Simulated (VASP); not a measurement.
A run of VASP 6.6.1:

File INCAR:

```
SYSTEM = Rb
PREC = Accurate
ENCUT = 500
EDIFF = 1E-7
ISMEAR = -1
SIGMA = 0.1
LREAL = .False.
LASPH = .True.
NELM = 120
ALGO = Normal
ISIF = 3
LWAVE = .False.
LCHARG = .False.
GGA = PS
IBRION = 2
NSW = 60
EDIFFG = -0.005
PSTRESS = -0.42999999999999994
GGA_COMPAT = .False.
NELMIN = 4
```

Contents of KPOINTS:

```
Automatic mesh
0
Gamma
  9 9 9
  0 0 0
```

Contents of POSCAR:

```
Rb
1.0
    4.5689605279      0.0000000000      0.0000000000
    0.0000000000      4.5689605279      0.0000000000
    0.0000000000      0.0000000000      4.5689605279
Rb
1
Direct
    0.0000000000      0.0000000000      0.0000000000
```

Potentials or basis: VASP PAW PBE potentials, release 64 (Rb_sv).

Command:

```bash
$ cat potpaw_PBE.64/Rb_sv/POTCAR > POTCAR
$ mpirun -np 1 vasp_std > vasp.out
```

Hardware: 1 thread of Intel Xeon 8481C, with other jobs on the host.

Problem. Estimate the wall time of this run.

Solution. It took 14 s on 1 thread of Intel Xeon 8481C (shared host), peak memory 0.2 GiB. Counts: scf iterations 11, k points 35, ion steps 1.
